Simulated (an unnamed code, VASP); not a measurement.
**Ti in VASP and in the unnamed code**

File INCAR:

```
PREC     = Accurate       # precision mode
ENCUT    = 520            # plane-wave cutoff, eV
EDIFF    = 1E-6           # SCF threshold, eV
ISMEAR   = -1             # smearing method
SIGMA    = 0.1            # smearing width, eV
LREAL    = F              # projectors in reciprocal space
LASPH    = T              # aspherical terms in the spheres
NELM     = 100            # most SCF steps
ALGO     = Normal         # electronic algorithm
ISIF     = 2              # what is computed and relaxed
LWAVE    = F              # write WAVECAR
LCHARG   = F              # write CHGCAR
NBANDS   = 12             # bands
```

Contents of KPOINTS:

```
regular mesh
0
Gamma
  15 15 15
```

The input POSCAR:

```
Ti
1.0
    0.0000000000      2.0544696179      2.0544696179
    2.0544696179      0.0000000000      2.0544696179
    2.0544696179      2.0544696179      0.0000000000
Ti
1
Direct
    0.0000000000      0.0000000000      0.0000000000
```

Input for the unnamed code:

```yaml
crystal:
  lattice:
    - [0.0, 2.0544696179, 2.0544696179]
    - [2.0544696179, 0.0, 2.0544696179]
    - [2.0544696179, 2.0544696179, 0.0]
  atoms:
    - { symbol: Ti, position: [0.0, 0.0, 0.0] }
hamiltonian:
  xc: lda
  pseudopotentials:
    kind: paw
    paw:
      Ti: "pseudopotentials/Ti.paw"
basis:
  ecutwfc: 420
  fft_grid_basis: typed
kpoints:
  mp_grid: { grid: [15, 15, 15], shift: [0, 0, 0] }
magnetization:
  spin_polarized: false
scf:
  occupations: { method: fermi_dirac, width: 0.1 }
  lower_state_search: "off"
output:
  stress: true
```

Alike in both runs: task single point; functional LDA; k mesh 15 × 15 × 15; occupations fermi-dirac, width 0.1 eV; no spin polarisation.

|  | VASP | unnamed code |
| --- | --- | --- |
| version | VASP 6.6.1 | unnamed code |
| potentials or method | VASP PAW LDA potentials, release 64 (Ti_sv), cutoff 520 eV | plane waves (420 eV) with PAW, scalar-relativistic |
| valence electrons in the cell | 12 | 12 |

```tsv
	VASP	unnamed code	unnamed code less VASP
pressure (GPa)	-8.3	-8.2	+0.09
```

LDA's correlation is that of Perdew and Zunger in VASP and of Perdew and Wang (1992) in the unnamed code.

How long it took:

- unnamed code: 0.78 s of wall time on 2 threads of an Arm Neoverse V1.

Each time is that of a single run on a host shared with other jobs, which can slow it. A time includes anything else that the run computed. The unnamed code was a development build.
